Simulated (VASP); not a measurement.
# RbNbTe2 (P-6m2) in VASP: single point with PBE

Aim: the single point of RbNbTe2 with PBE.

Everything below comes from runs of VASP 6.6.1. Logs are shortened: lines on timing, memory, paths and dates and some standing lists are left out, and cuts for length are marked.

### 1 The cell of the first run

It takes space group P-6m2 (No. 187, hexagonal). Conventional cell: a = 3.893 Å, b = 3.893 Å, c = 9.116 Å, α = 90.00°, β = 90.00°, γ = 120.00°. Within 4.7 Å of Rb (site symmetry -6m2) lie 6 Te at 3.60 Å and 6 Rb at 3.89 Å and 2 Nb at 4.56 Å. Nb (site symmetry -6m2) has 6 Te at 2.84 Å within 3.7 Å. Within 3.7 Å of Te (site symmetry 3m) lie 3 Nb at 2.84 Å and 1 Te at 3.48 Å and 3 Rb at 3.60 Å.

### 2 Single point, PBE

POSCAR

```
RbNbTe2
1.0
    3.8931243777      0.0000000000      0.0000000000
   -1.9465621888      3.3715446112      0.0000000000
    0.0000000000      0.0000000000      9.1156518250
Rb Nb Te
1 1 2
Direct
    0.3333333333      0.6666666667      0.5000000000
    0.3333333333      0.6666666667      0.0000000000
    0.6666666667      0.3333333333      0.1909816560
    0.6666666667      0.3333333333      0.8090183440
```

INCAR.step1

```
SYSTEM = RbNbTe2
PREC = Accurate
ENCUT = 520
EDIFF = 1E-6
ISMEAR = 0
SIGMA = 0.02
LREAL = .FALSE.
LASPH = .TRUE.
NELM = 100
ALGO = Normal
ISIF = 2
LWAVE = .FALSE.
LCHARG = .TRUE.
LMAXMIX = 4
GGA = PE
NBANDS = 25
```

KPOINTS.step1

```
Automatic mesh
0
G
  12 12 4
  0 0 0
```

INCAR.step2

```
SYSTEM = RbNbTe2
PREC = Accurate
ENCUT = 520
EDIFF = 1E-6
ISMEAR = -5
SIGMA = 0.02
LREAL = .FALSE.
LASPH = .TRUE.
NELM = 100
ALGO = Normal
ISIF = 2
LWAVE = .FALSE.
LCHARG = .FALSE.
LMAXMIX = 4
GGA = PE
LORBIT = 10
NBANDS = 25
NEDOS = 1001
ICHARG = 11
```

KPOINTS.step2

```
Automatic mesh
0
G
  18 18 6
  0 0 0
```

Potentials or basis: VASP PAW PBE potentials, release 64 (Rb_sv, Nb_sv, Te).

Launch:

```console
cat potpaw_PBE.64/Rb_sv/POTCAR potpaw_PBE.64/Nb_sv/POTCAR potpaw_PBE.64/Te/POTCAR > POTCAR
cp INCAR.step1 INCAR
cp KPOINTS.step1 KPOINTS
mpirun -np 1 vasp_std > vasp.out
cp INCAR.step2 INCAR
cp KPOINTS.step2 KPOINTS
mpirun -np 1 vasp_std > vasp.out
```

OUTCAR:

```text
SYSTEM = RbNbTe2
   PREC = Accurate
   ENCUT = 520
   EDIFF = 1E-6
   ISMEAR = -5
   LREAL = .FALSE.
   LASPH = .TRUE.
   NELM = 100
   ISIF = 2
   GGA = PE
   LORBIT = 10
   ICHARG = 11

 ion  position               nearest neighbor table
   1  0.333  0.667  0.500-   3 3.60   4 3.60   3 3.60   4 3.60   3 3.60   4 3.60
   2  0.333  0.667  0.000-   3 2.84   4 2.84   3 2.84   4 2.84   3 2.84   4 2.84
   3  0.667  0.333  0.191-   2 2.84   2 2.84   2 2.84   4 3.48   1 3.60   1 3.60   1 3.60
   4  0.667  0.333  0.809-   2 2.84   2 2.84   2 2.84   3 3.48   1 3.60   1 3.60   1 3.60

  LATTYP: Found a hexagonal cell.
 ALAT       =     3.8931243777
 C/A-ratio  =     2.3414745949

  Lattice vectors:

 A1 = (   3.8931243777,   0.0000000000,   0.0000000000)
 A2 = (  -1.9465621888,   3.3715446112,   0.0000000000)
 A3 = (   0.0000000000,   0.0000000000,   9.1156518250)

Analysis of symmetry for initial positions (statically):
=====================================================================
 Subroutine PRICEL returns:
 Original cell was already a primitive cell.

 Routine SETGRP: Setting up the symmetry group for a
 hexagonal supercell.

 Subroutine GETGRP returns: Found 12 space group operations
 (whereof 12 operations were pure point group operations)
 out of a pool of 24 trial point group operations.

The static configuration has the point symmetry D_3h.

Analysis of symmetry for dynamics (positions and initial velocities):
=====================================================================
 Subroutine PRICEL returns:
 Original cell was already a primitive cell.

 Routine SETGRP: Setting up the symmetry group for a
 hexagonal supercell.

 Subroutine GETGRP returns: Found 12 space group operations
 (whereof 12 operations were pure point group operations)
 out of a pool of 24 trial point group operations.

The dynamic configuration has the point symmetry D_3h.

 Subroutine INISYM returns: Found 12 space group operations
 (whereof 12 operations are pure point group operations),
 and found     1 'primitive' translations

----------------------------------------------------------------------------------------

                                     Primitive cell

  volume of cell :     119.6506

  direct lattice vectors                    reciprocal lattice vectors
     3.893124378  0.000000000  0.000000000     0.256863101  0.148299980  0.000000000
    -1.946562189  3.371544611  0.000000000     0.000000000  0.296599961  0.000000000
     0.000000000  0.000000000  9.115651825     0.000000000  0.000000000  0.109701426

  length of vectors
     3.893124378  3.893124378  9.115651825     0.296599961  0.296599961  0.109701426

  position of ions in fractional coordinates (direct lattice)
     0.333333333  0.666666667  0.500000000
     0.333333333  0.666666667  0.000000000
     0.666666667  0.333333333  0.190981656
     0.666666667  0.333333333  0.809018344

  ion indices of the primitive-cell ions
   primitive index   ion index
                 1           1
                 2           2
                 3           3
                 4           4

----------------------------------------------------------------------------------------

 KPOINTS: Automatic mesh

Automatic generation of k-mesh.
 Grid dimensions read from file:
 generate k-points for:   18   18    6

 Generating k-lattice:

  Cartesian coordinates                     Fractional coordinates (reciprocal lattice)
     0.014270172  0.008238888  0.000000000     0.055555556  0.000000000  0.000000000
     0.000000000  0.016477776  0.000000000     0.000000000  0.055555556  0.000000000
     0.000000000  0.000000000  0.018283571     0.000000000  0.000000000  0.166666667

  Length of vectors
     0.016477776  0.016477776  0.018283571

  Shift w.r.t. Gamma in fractional coordinates (k-lattice)
     0.000000000  0.000000000  0.000000000

 TETIRR: Found   1977 inequivalent tetrahedra from    11664

 Subroutine IBZKPT returns following result:
 ===========================================

 Found    148 irreducible k-points:

 Following reciprocal coordinates:
            Coordinates               Weight
  0.000000  0.000000  0.000000      1.000000
  0.055556 -0.000000  0.000000      6.000000
  0.111111 -0.000000  0.000000      6.000000
  0.166667 -0.000000  0.000000      6.000000
  0.222222 -0.000000  0.000000      6.000000
  0.277778  0.000000  0.000000      6.000000
[... 16 lines left out ...]
  0.333333  0.111111  0.000000     12.000000
  0.388889  0.111111  0.000000     12.000000
 [... further k-points ...]
   k-points           NKPTS =    148   k-points in BZ     NKDIM =    148   number of bands    NBANDS=     25
   number of dos      NEDOS =   1001   number of ions     NIONS =      4
   total plane-waves  NPLWV =  63000
   dimension x,y,z NGX =    30 NGY =   30 NGZ =   70
   dimension x,y,z NGXF=    60 NGYF=   60 NGZF=  140
   ions per type =               1   1   2
   NGX,Y,Z   is equivalent  to a cutoff of  12.81, 12.81, 12.77 a.u.
   NGXF,Y,Z  is equivalent  to a cutoff of  25.62, 25.62, 25.53 a.u.
 SYSTEM =  RbNbTe2
   PREC   = accura    normal or accurate (medium, high low for compatibility)
   ISTART =      0    job   : 0-new  1-cont  2-samecut
   ICHARG =     11    charge: 1-file 2-atom 10-const
   ISPIN  =      1    spin polarized calculation?
   LNONCOLLINEAR =      F non collinear calculations
   LSORBIT =      F    spin-orbit coupling
   LASPH  =      T    aspherical Exc in radial PAW
   ENCUT  =  520.0 eV  38.22 Ry    6.18 a.u.   7.24  7.24 16.95*2*pi/ulx,y,z
   NELM   =    100;   NELMIN=  2; NELMDL=  0     # of ELM steps
   EDIFF  = 0.1E-05   stopping-criterion for ELM
   LREAL  =      F    real-space projection
   EDIFFG = 0.1E-04   stopping-criterion for IOM
   NSW    =      0    number of steps for IOM
   IBRION =     -1    ionic relax: 0-MD 1-quasi-New 2-CG
   NFREE  =      0    steps in history (QN), initial steepest desc. (CG)
   ISIF   =      2    stress and relaxation
   ISYM   =      2    0-nonsym 1-usesym 2-fastsym
   POTIM  = 0.5000    time-step for ionic-motion
   TEBEG  =    0.0;   TEEND  =   0.0 temperature during run
   PSTRESS=    0.0 pullay stress
   NELECT =      34.0000    total number of electrons
   NUPDOWN=      -1.0000    fix difference up-down
   EMIN   =  10.00;   EMAX   =-10.00  energy-range for DOS
   EFERMI =   0.00;   METHOD = LEGACY
   ISMEAR =    -5;   SIGMA  =   0.02  broadening in eV -4-tet -1-fermi 0-gaus
   EFERMI_NEDOS =   21; number of points for ismear=-14 and -15
   IALGO  =     38    algorithm
   IMIX   =      4    mixing-type and parameters
     AMIX     =   0.40;   BMIX     =  1.00
     AMIX_MAG =   1.60;   BMIX_MAG =  1.00
  volume/ion in A,a.u.               =      29.91       201.86
  Fermi-wavevector in a.u.,A,eV,Ry     =   1.076290  2.033894 15.761005  1.158401
  Thomas-Fermi vector in A             =   2.212171
   LORBIT       =     10    0 simple, 1 ext, 2 COOP (PROOUT), +10 PAW based schemes
   GGA     = PE    functional components
   LHFCALC =     F    Hartree Fock is set to
   AEXX    =    0.0000 exact exchange contribution
   IVDW    =     0    specifies the selected vdW correction
   LEPSILON=     F    determine dielectric tensor
   LRPA    =     F    only Hartree local field effects (RPA)
 non-spin polarized calculation
 Fermi weights with tetrahedron method with Bloechl corrections
  energy-cutoff  :      520.00
  volume of cell :      119.65
 maximum number of plane-waves:      3255
 NGX is ok and might be reduce to    30

 number of electron      34.0000000 magnetization

 Free energy of the ion-electron system (eV)
  ---------------------------------------------------
  ext. energy  EPLUGINS =         0.00000000
  ---------------------------------------------------
  free energy    TOTEN  =       -19.88146326 eV

  energy without entropy =      -19.88146326  energy(sigma->0) =      -19.88146326

 E-fermi :   6.3914     XC(G=0):  -9.3825

 val. band max:        6.3315710668   @ k =   0.0000   0.0000   0.5000
 cond. band min:       6.9187957746   @ k =   0.2222  -0.0000   0.0000
 fundamental gap:      0.5872247078
 Fermi energy:         6.3913685377

 k-point     1 :       0.0000    0.0000    0.0000
  band No.  band energies     occupation
      1     -49.0970      2.00000
      2     -25.1466      2.00000
      3     -25.1466      2.00000
      4     -25.1382      2.00000
      5     -22.3053      2.00000
      6      -6.6902      2.00000
[... 17 lines left out ...]
     24      11.0262      0.00000
     25      11.0294      0.00000

 k-point     2 :       0.0556   -0.0000    0.0000
  band No.  band energies     occupation
      1     -49.0968      2.00000
      2     -25.1489      2.00000
      3     -25.1471      2.00000
      4     -25.1377      2.00000
      5     -22.3030      2.00000
      6      -6.6782      2.00000
[... 17 lines left out ...]
     24      10.8548      0.00000
     25      11.0811      0.00000

 k-point     3 :       0.1111   -0.0000    0.0000
  band No.  band energies     occupation
      1     -49.0965      2.00000
      2     -25.1554      2.00000
      3     -25.1486      2.00000
      4     -25.1362      2.00000
      5     -22.2964      2.00000
      6      -6.6434      2.00000
[... 17 lines left out ...]
     24      10.6851      0.00000
     25      11.2414      0.00000

 k-point     4 :       0.1667   -0.0000    0.0000
  band No.  band energies     occupation
      1     -49.0959      2.00000
      2     -25.1653      2.00000
      3     -25.1509      2.00000
      4     -25.1339      2.00000
      5     -22.2862      2.00000
      6      -6.5894      2.00000
[... 17 lines left out ...]
     24      11.1657      0.00000
     25      11.5306      0.00000

 k-point     5 :       0.2222   -0.0000    0.0000
  band No.  band energies     occupation
      1     -49.0952      2.00000
      2     -25.1775      2.00000
      3     -25.1536      2.00000
      4     -25.1310      2.00000
      5     -22.2738      2.00000
      6      -6.5385      2.00000
[... 17 lines left out ...]
     24      11.3556      0.00000
     25      11.4259      0.00000

 k-point     6 :       0.2778    0.0000    0.0000
  band No.  band energies     occupation
      1     -49.0945      2.00000
      2     -25.1904      2.00000
      3     -25.1566      2.00000
      4     -25.1281      2.00000
      5     -22.2604      2.00000
      6      -6.6696      2.00000
[... 17 lines left out ...]
     24      11.0127      0.00000
     25      11.3507      0.00000
[... 393 lines left out ...]
 k-point    21 :       0.2222    0.1111    0.0000
  band No.  band energies     occupation
      1     -49.0942      2.00000
      2     -25.1919      2.00000
      3     -25.1599      2.00000
      4     -25.1271      2.00000
      5     -22.2563      2.00000
      6      -6.6809      2.00000
[... 17 lines left out ...]
     24      11.3347      0.00000
     25      11.5157      0.00000

 k-point    22 :       0.2778    0.1111    0.0000
  band No.  band energies     occupation
      1     -49.0936      2.00000
      2     -25.2023      2.00000
      3     -25.1634      2.00000
      4     -25.1245      2.00000
      5     -22.2444      2.00000
      6      -6.7827      2.00000
[... 17 lines left out ...]
     24      11.0365      0.00000
     25      11.1258      0.00000

 k-point    23 :       0.3333    0.1111    0.0000
  band No.  band energies     occupation
      1     -49.0930      2.00000
      2     -25.2108      2.00000
      3     -25.1663      2.00000
      4     -25.1223      2.00000
      5     -22.2347      2.00000
      6      -6.8637      2.00000
[... 17 lines left out ...]
     24      10.6808      0.00000
     25      10.9891      0.00000

 k-point    24 :       0.3889    0.1111    0.0000
  band No.  band energies     occupation
      1     -49.0927      2.00000
      2     -25.2164      2.00000
      3     -25.1681      2.00000
      4     -25.1209      2.00000
      5     -22.2284      2.00000
      6      -6.9156      2.00000
[... 17 lines left out ...]
     24      10.6401      0.00000
     25      10.9221      0.00000

 [... further k-points ...]

------------------------ aborting loop because EDIFF is reached ----------------------------------------

  FORCE on cell =-STRESS in cart. coord.  units (eV):
  Direction    XX          YY          ZZ          XY          YZ          ZX
  --------------------------------------------------------------------------------------
  -------------------------------------------------------------------------------------
  Total       -0.0290877     -0.0290877     -0.0197235     -0.0000000     -0.0000000      0.0000000
  in kB       -0.3894979     -0.3894979     -0.2641069     -0.0000000     -0.0000000      0.0000000
  external PRESSURE =      -0.3477009 kB  Pullay stress =       0.0000000 kB

 VOLUME and BASIS-vectors are now :
 -----------------------------------------------------------------------------
  energy-cutoff  :      520.00
  volume of cell :      119.65
      direct lattice vectors                 reciprocal lattice vectors
     3.893124378  0.000000000  0.000000000     0.256863101  0.148299980  0.000000000
    -1.946562189  3.371544611  0.000000000     0.000000000  0.296599961  0.000000000
     0.000000000  0.000000000  9.115651825     0.000000000  0.000000000  0.109701426

 POSITION                                       TOTAL-FORCE (eV/Angst)
 -----------------------------------------------------------------------------------
     -0.00000      2.24770      4.55783        -0.000000      0.000000      0.000000
     -0.00000      2.24770      0.00000         0.000000      0.000000      0.000000
      1.94656      1.12385      1.74092        -0.000000      0.000000     -0.016094
      1.94656      1.12385      7.37473        -0.000000      0.000000      0.016094
 -----------------------------------------------------------------------------------
    total drift:                                0.003288     -0.001898     -0.000000

  FREE ENERGIE OF THE ION-ELECTRON SYSTEM (eV)
  ---------------------------------------------------
  free  energy   TOTEN  =       -19.8814632622 eV

  energy  without entropy=      -19.8814632622  energy(sigma->0) =      -19.88146326

 total charge

# of ion       s       p       d       tot
------------------------------------------
    1        1.950   5.336   0.044   7.330
    2        2.130   5.977   2.445  10.552
    3        1.348   2.063   0.043   3.455
    4        1.348   2.063   0.043   3.455
--------------------------------------------------
tot          6.776  15.440   2.577  24.792
```

It took 9.1 min on 1 thread of Intel Xeon 6975P-C (Granite Rapids), shared host; peak memory 0.56 GiB.

What came out:

| Property | Result |
| --- | --- |
| Valence electrons inside the program's atomic spheres | Rb 7.33; Nb 10.55; Te 3.46 |

Caveat: spin-orbit coupling is left out, which moves the levels of the heavy elements.
